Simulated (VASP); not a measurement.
# ScZnC4N4 (P-43m) in VASP: single point with PBE

Aim: the single point of ScZnC4N4 with PBE.

Program: VASP 6.6.1. These are calculated values, not measurements. Logs are shortened: lines on timing, memory, paths and dates and some standing lists are left out, and cuts for length are marked.

### Step 1. The cell of the first run

Symmetry: P-43m, No. 215, cubic system. The conventional cell has a = 6.144 Å, b = 6.144 Å, c = 6.144 Å, α = 90.00°, β = 90.00°, γ = 90.00°. Within 2.8 Å of Sc (site symmetry -43m) lie 4 N at 2.14 Å. Zn (site symmetry -43m) has 4 C at 2.01 Å within 2.7 Å. C (site symmetry 3m) has 1 N at 1.17 Å within 1.6 Å. Within 1.6 Å of N (site symmetry 3m) lie 1 C at 1.17 Å.

### Step 2. Single point, PBE, collinear spin

Input file INCAR:

```
SYSTEM = ScZnC4N4
  PREC = Accurate
  ENCUT = 520
  EDIFF = 1E-6
  ISMEAR = 0
  SIGMA = 0.1
  LREAL = .FALSE.
  LASPH = .TRUE.
  NELM = 150
  ALGO = Normal
  ISIF = 2
  LWAVE = .FALSE.
  LCHARG = .TRUE.
  ISPIN = 2
  MAGMOM = 0.4 0 0 0 0 0 0 0 0 0
  LORBIT = 11
  LMAXMIX = 4
  GGA = PE
  LELF = .TRUE.
  LVHAR = .TRUE.
  NBANDS = 44
```

Input file KPOINTS:

```
regular mesh
0
G
  6 6 6
  0 0 0
```

Input file POSCAR:

```
ScZnC4N4
1.0
    6.1437623627      0.0000000000      0.0000000000
    0.0000000000      6.1437623627      0.0000000000
    0.0000000000      0.0000000000      6.1437623627
Sc Zn C N
1 1 4 4
Direct
    0.5000000000      0.5000000000      0.5000000000
    0.0000000000      0.0000000000      0.0000000000
    0.1887507376      0.1887507376      0.1887507376
    0.1887507376      0.8112492624      0.8112492624
    0.8112492624      0.1887507376      0.8112492624
    0.8112492624      0.8112492624      0.1887507376
    0.2989395371      0.2989395371      0.2989395371
    0.2989395371      0.7010604629      0.7010604629
    0.7010604629      0.2989395371      0.7010604629
    0.7010604629      0.7010604629      0.2989395371
```

Potentials or basis: VASP PAW PBE potentials, release 64 (Sc_sv, Zn, C, N).

Run with:

```console
$ cat potpaw_PBE.64/Sc_sv/POTCAR potpaw_PBE.64/Zn/POTCAR potpaw_PBE.64/C/POTCAR potpaw_PBE.64/N/POTCAR > POTCAR
$ mpirun -np 1 vasp_std > vasp.out
```

OUTCAR:

```text
SYSTEM = ScZnC4N4
   PREC = Accurate
   ENCUT = 520
   EDIFF = 1E-6
   ISMEAR = 0
   LREAL = .FALSE.
   LASPH = .TRUE.
   NELM = 150
   ISIF = 2
   ISPIN = 2
   LORBIT = 11
   GGA = PE

 ion  position               nearest neighbor table
   1  0.500  0.500  0.500-   7 2.14   8 2.14   9 2.14  10 2.14
   2  0.000  0.000  0.000-   3 2.01   4 2.01   5 2.01   6 2.01
   3  0.189  0.189  0.189-   7 1.17   2 2.01
   4  0.189  0.811  0.811-   8 1.17   2 2.01
   5  0.811  0.189  0.811-   9 1.17   2 2.01
   6  0.811  0.811  0.189-  10 1.17   2 2.01
   7  0.299  0.299  0.299-   3 1.17   1 2.14
   8  0.299  0.701  0.701-   4 1.17   1 2.14
   9  0.701  0.299  0.701-   5 1.17   1 2.14
  10  0.701  0.701  0.299-   6 1.17   1 2.14

  LATTYP: Found a simple cubic cell.
 ALAT       =     6.1437623627

  Lattice vectors:

 A1 = (   6.1437623627,   0.0000000000,   0.0000000000)
 A2 = (   0.0000000000,   6.1437623627,   0.0000000000)
 A3 = (   0.0000000000,   0.0000000000,   6.1437623627)

Analysis of symmetry for initial positions (statically):
=====================================================================
 Subroutine PRICEL returns:
 Original cell was already a primitive cell.

 Routine SETGRP: Setting up the symmetry group for a
 simple cubic supercell.

 Subroutine GETGRP returns: Found 24 space group operations
 (whereof 24 operations were pure point group operations)
 out of a pool of 48 trial point group operations.

The static configuration has the point symmetry T_d .

Analysis of symmetry for dynamics (positions and initial velocities):
=====================================================================
 Subroutine PRICEL returns:
 Original cell was already a primitive cell.

 Routine SETGRP: Setting up the symmetry group for a
 simple cubic supercell.

 Subroutine GETGRP returns: Found 24 space group operations
 (whereof 24 operations were pure point group operations)
 out of a pool of 48 trial point group operations.

The dynamic configuration has the point symmetry T_d .

Analysis of structural, dynamic, and magnetic symmetry:
=====================================================================
 Subroutine PRICEL returns:
 Original cell was already a primitive cell.

 Routine SETGRP: Setting up the symmetry group for a
 simple cubic supercell.

 Subroutine GETGRP returns: Found 24 space group operations
 (whereof 24 operations were pure point group operations)
 out of a pool of 48 trial point group operations.

The overall configuration has the point symmetry T_d .

 Subroutine INISYM returns: Found 24 space group operations
 (whereof 24 operations are pure point group operations),
 and found     1 'primitive' translations

----------------------------------------------------------------------------------------

                                     Primitive cell

  volume of cell :     231.9013

  direct lattice vectors                    reciprocal lattice vectors
     6.143762363  0.000000000  0.000000000     0.162766712  0.000000000  0.000000000
     0.000000000  6.143762363  0.000000000     0.000000000  0.162766712  0.000000000
     0.000000000  0.000000000  6.143762363     0.000000000  0.000000000  0.162766712

  length of vectors
     6.143762363  6.143762363  6.143762363     0.162766712  0.162766712  0.162766712

  position of ions in fractional coordinates (direct lattice)
     0.500000000  0.500000000  0.500000000
     0.000000000  0.000000000  0.000000000
     0.188750738  0.188750738  0.188750738
     0.188750738  0.811249262  0.811249262
     0.811249262  0.188750738  0.811249262
     0.811249262  0.811249262  0.188750738
     0.298939537  0.298939537  0.298939537
     0.298939537  0.701060463  0.701060463
     0.701060463  0.298939537  0.701060463
     0.701060463  0.701060463  0.298939537

  ion indices of the primitive-cell ions
   primitive index   ion index
                 1           1
                 2           2
                 3           3
                 4           4
                 5           5
                 6           6
                 7           7
                 8           8
                 9           9
                10          10

[... 56 lines left out ...]
 SYSTEM =  ScZnC4N4
   PREC   = accura    normal or accurate (medium, high low for compatibility)
   ISTART =      0    job   : 0-new  1-cont  2-samecut
   ICHARG =      2    charge: 1-file 2-atom 10-const
   ISPIN  =      2    spin polarized calculation?
   LNONCOLLINEAR =      F non collinear calculations
   LSORBIT =      F    spin-orbit coupling
   LASPH  =      T    aspherical Exc in radial PAW
   ENCUT  =  520.0 eV  38.22 Ry    6.18 a.u.  11.42 11.42 11.42*2*pi/ulx,y,z
   NELM   =    150;   NELMIN=  2; NELMDL= -5     # of ELM steps
   EDIFF  = 0.1E-05   stopping-criterion for ELM
   LREAL  =      F    real-space projection
   EDIFFG = 0.1E-04   stopping-criterion for IOM
   NSW    =      0    number of steps for IOM
   IBRION =     -1    ionic relax: 0-MD 1-quasi-New 2-CG
   NFREE  =      0    steps in history (QN), initial steepest desc. (CG)
   ISIF   =      2    stress and relaxation
   ISYM   =      2    0-nonsym 1-usesym 2-fastsym
   POTIM  = 0.5000    time-step for ionic-motion
   TEBEG  =    0.0;   TEEND  =   0.0 temperature during run
   PSTRESS=    0.0 pullay stress
   NELECT =      59.0000    total number of electrons
   NUPDOWN=      -1.0000    fix difference up-down
   EMIN   =  10.00;   EMAX   =-10.00  energy-range for DOS
   EFERMI =   0.00;   METHOD = LEGACY
   ISMEAR =     0;   SIGMA  =   0.10  broadening in eV -4-tet -1-fermi 0-gaus
   EFERMI_NEDOS =   21; number of points for ismear=-14 and -15
   IALGO  =     38    algorithm
   IMIX   =      4    mixing-type and parameters
     AMIX     =   0.40;   BMIX     =  1.00
     AMIX_MAG =   1.60;   BMIX_MAG =  1.00
  volume/ion in A,a.u.               =      23.19       156.49
  Fermi-wavevector in a.u.,A,eV,Ry     =   1.037348  1.960303 14.641102  1.076091
  Thomas-Fermi vector in A             =   2.171781
   LORBIT       =     11    0 simple, 1 ext, 2 COOP (PROOUT), +10 PAW based schemes
   GGA     = PE    functional components
   LHFCALC =     F    Hartree Fock is set to
   AEXX    =    0.0000 exact exchange contribution
   IVDW    =     0    specifies the selected vdW correction
   LEPSILON=     F    determine dielectric tensor
   LRPA    =     F    only Hartree local field effects (RPA)
 spin polarized calculation
 Gauss-broadening in eV      SIGMA  =   0.10
  energy-cutoff  :      520.00
  volume of cell :      231.90
 maximum number of plane-waves:      6302
 NGX is ok and might be reduce to    48

 number of electron      58.9999979 magnetization       0.9998412

 Free energy of the ion-electron system (eV)
  ---------------------------------------------------
  ext. energy  EPLUGINS =         0.00000000
  ---------------------------------------------------
  free energy    TOTEN  =       -77.10337396 eV

  energy without entropy =      -77.06279251  energy(sigma->0) =      -77.08308323

 E-fermi :   0.7816     XC(G=0):  -6.6990

 val. band max:        0.7774170661   @ k =   0.3333   0.3333   0.3333
 cond. band min:       0.7874566405   @ k =   0.5000   0.3333   0.3333
 fundamental gap:      0.0100395744
 Fermi energy:         0.7815632423

 spin component 1

 k-point     1 :       0.0000    0.0000    0.0000
  band No.  band energies     occupation
      1     -50.1245      1.00000
      2     -28.8290      1.00000
      3     -28.8290      1.00000
      4     -28.8290      1.00000
      5     -19.0805      1.00000
      6     -18.9917      1.00000
[... 869 lines left out ...]
     40       3.6921      0.00000
     41       3.9076      0.00000
 Fermi energy:         0.7815632423

 spin component 2

 k-point     1 :       0.0000    0.0000    0.0000
  band No.  band energies     occupation
      1     -49.6632      1.00000
      2     -28.3593      1.00000
      3     -28.3593      1.00000
      4     -28.3593      1.00000
      5     -19.0624      1.00000
      6     -18.9742      1.00000
[... 869 lines left out ...]
     40       3.8089      0.00000
     41       4.2928      0.00000
 [bands above 41 left out]

------------------------ aborting loop because EDIFF is reached ----------------------------------------

  FORCE on cell =-STRESS in cart. coord.  units (eV):
  Direction    XX          YY          ZZ          XY          YZ          ZX
  --------------------------------------------------------------------------------------
  -------------------------------------------------------------------------------------
  Total        0.6800243      0.6800243      0.6800243     -0.0000000     -0.0000000     -0.0000000
  in kB        4.6982032      4.6982032      4.6982032     -0.0000000     -0.0000000     -0.0000000
  external PRESSURE =       4.6982032 kB  Pullay stress =       0.0000000 kB

 VOLUME and BASIS-vectors are now :
 -----------------------------------------------------------------------------
  energy-cutoff  :      520.00
  volume of cell :      231.90
      direct lattice vectors                 reciprocal lattice vectors
     6.143762363  0.000000000  0.000000000     0.162766712  0.000000000  0.000000000
     0.000000000  6.143762363  0.000000000     0.000000000  0.162766712  0.000000000
     0.000000000  0.000000000  6.143762363     0.000000000  0.000000000  0.162766712

 POSITION                                       TOTAL-FORCE (eV/Angst)
 -----------------------------------------------------------------------------------
      3.07188      3.07188      3.07188        -0.000000      0.000000      0.000000
      0.00000      0.00000      0.00000        -0.000000      0.000000      0.000000
      1.15964      1.15964      1.15964        -0.204981     -0.204981     -0.204981
      1.15964      4.98412      4.98412        -0.204981      0.204981      0.204981
      4.98412      1.15964      4.98412         0.204981     -0.204981      0.204981
      4.98412      4.98412      1.15964         0.204981      0.204981     -0.204981
      1.83661      1.83661      1.83661         0.197319      0.197319      0.197319
      1.83661      4.30715      4.30715         0.197319     -0.197319     -0.197319
      4.30715      1.83661      4.30715        -0.197319      0.197319     -0.197319
      4.30715      4.30715      1.83661        -0.197319     -0.197319      0.197319
 -----------------------------------------------------------------------------------
    total drift:                                0.000000      0.000000     -0.000000

  FREE ENERGIE OF THE ION-ELECTRON SYSTEM (eV)
  ---------------------------------------------------
  free  energy   TOTEN  =       -77.1033739596 eV

  energy  without entropy=      -77.0627925073  energy(sigma->0) =      -77.08308323

 total charge

# of ion       s       p       d       tot
------------------------------------------
    1        2.180   6.155   1.121   9.456
    2        0.524   0.665   9.779  10.969
    3        0.960   1.610   0.000   2.570
    4        0.960   1.610   0.000   2.570
    5        0.960   1.610   0.000   2.570
    6        0.960   1.610   0.000   2.570
    7        1.307   2.603   0.000   3.909
    8        1.307   2.603   0.000   3.909
    9        1.307   2.603   0.000   3.909
   10        1.307   2.603   0.000   3.909
--------------------------------------------------
tot         11.770  23.670  10.900  46.341

 magnetization (x)

# of ion       s       p       d       tot
------------------------------------------
    1        0.005   0.004   0.513   0.522
    2       -0.003  -0.002   0.012   0.008
    3        0.003   0.042   0.000   0.046
    4        0.003   0.042   0.000   0.046
    5        0.003   0.042   0.000   0.046
    6        0.003   0.042   0.000   0.046
    7       -0.002  -0.011   0.000  -0.012
    8       -0.002  -0.011   0.000  -0.012
    9       -0.002  -0.011   0.000  -0.012
   10       -0.002  -0.011   0.000  -0.012
--------------------------------------------------
tot          0.008   0.129   0.525   0.663
```

Wall time 10 min (1 thread of AMD EPYC (Zen 3), shared host); peak memory 0.59 GiB.

What came out:

| Item | Value |
| --- | --- |
| Free energy | -77.1034 eV |
| Pressure | 0.5 GPa |
| Largest force | 0.355 eV/Å |
| Band gap on the k mesh | zero (filled and empty bands overlap) |
| Net moment | 1.00 μB per cell |
| Site moments | Sc +0.52; Zn +0.01; C +0.05; N -0.01 μB |
| Valence electrons inside the program's atomic spheres | Sc 9.46; Zn 10.97; C 2.57; N 3.91 |

Forces in eV/Å, atoms in the order of the input:
```
Sc   0.000  0.000  0.000
Zn   0.000  0.000  0.000
C   -0.205 -0.205 -0.205
C   -0.205  0.205  0.205
C    0.205 -0.205  0.205
C    0.205  0.205 -0.205
N    0.197  0.197  0.197
N    0.197 -0.197 -0.197
N   -0.197  0.197 -0.197
N   -0.197 -0.197  0.197
```
